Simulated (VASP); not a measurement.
Here is a VASP 6.6.1 calculation.

Contents of INCAR:

```
PREC = Accurate
ENCUT = 520
EDIFF = 1E-6
ISMEAR = 0
SIGMA = 0.02
LREAL = Auto
LASPH = True
NELM = 60
ALGO = Normal
ISIF = 2
LWAVE = False
LCHARG = False
GGA = PE
IVDW = 12
NBANDS = 64
```

The input KPOINTS:

```
regular mesh
0
Gamma
  6 4 2
```

POSCAR

```
NaHC4O4
1.0
    3.8298007454      0.0000000000     -0.0575379741
    0.0000000000      7.7472187471      0.0000000000
   -1.5233965026      0.0000000000      9.4328579562
Na H C O
2 2 8 8
Direct
    0.4350722932      0.1577419371      0.3761937244
    0.4350722932      0.8422580629      0.8761937244
    0.7177641561      0.4562832565      1.0056325389
    0.7177641561      0.5437167435      0.5056325389
    0.3151906874      0.5687373781      0.2870523693
    0.3151906874      0.4312626219      0.7870523693
    0.0644793810      0.5509138272      0.1563497980
    0.0644793810      0.4490861728      0.6563497980
    0.0970444287      0.7324048145      0.1201721456
    0.0970444287      0.2675951855      0.6201721456
    0.3450526449      0.7578331559      0.2591464135
    0.3450526449      0.2421668441      0.7591464135
    0.4585579400      0.4653950342      0.3820381835
    0.4585579400      0.5346049658      0.8820381835
    0.8885309516      0.4178772377      0.0974411909
    0.8885309516      0.5821227623      0.5974411909
    0.9851450133      0.8271600573      0.0164066668
    0.9851450133      0.1728399427      0.5164066668
    0.5066842769      0.8803811203      0.3216782446
    0.5066842769      0.1196188797      0.8216782446
```

Potentials or basis: VASP PAW PBE potentials, release 64 (Na_pv, H, C, O).

The run is started by

```sh
$ cat potpaw_PBE.64/Na_pv/POTCAR potpaw_PBE.64/H/POTCAR potpaw_PBE.64/C/POTCAR potpaw_PBE.64/O/POTCAR > POTCAR
$ mpirun -np 1 vasp_std > vasp.out
```

Q: Predict the pressure.

A: 0.5 GPa.

Q: What does it give for the band gap on the k mesh?

A: 2.62 eV (least direct gap 2.71 eV).

Q: Estimate the dispersion energy per atom.

A: -0.076 eV.

Q: Estimate the largest force.

A: 0.385 eV/Å.

Stress tensor (GPa, compression positive):
```
0.17 0.00 0.39
0.00 0.74 0.00
0.39 0.00 0.66
```

Caveat: the cell differs from its parent crystal (atoms taken out, then relaxed in part). A k mesh can miss the band edges.

Timing: the PBE+D3(BJ) single point behind this (20 atoms in its input) took 7 min of wall time on one MPI rank of Intel Xeon Platinum 8375C (Ice Lake). The host was shared with other jobs, which can slow a run.
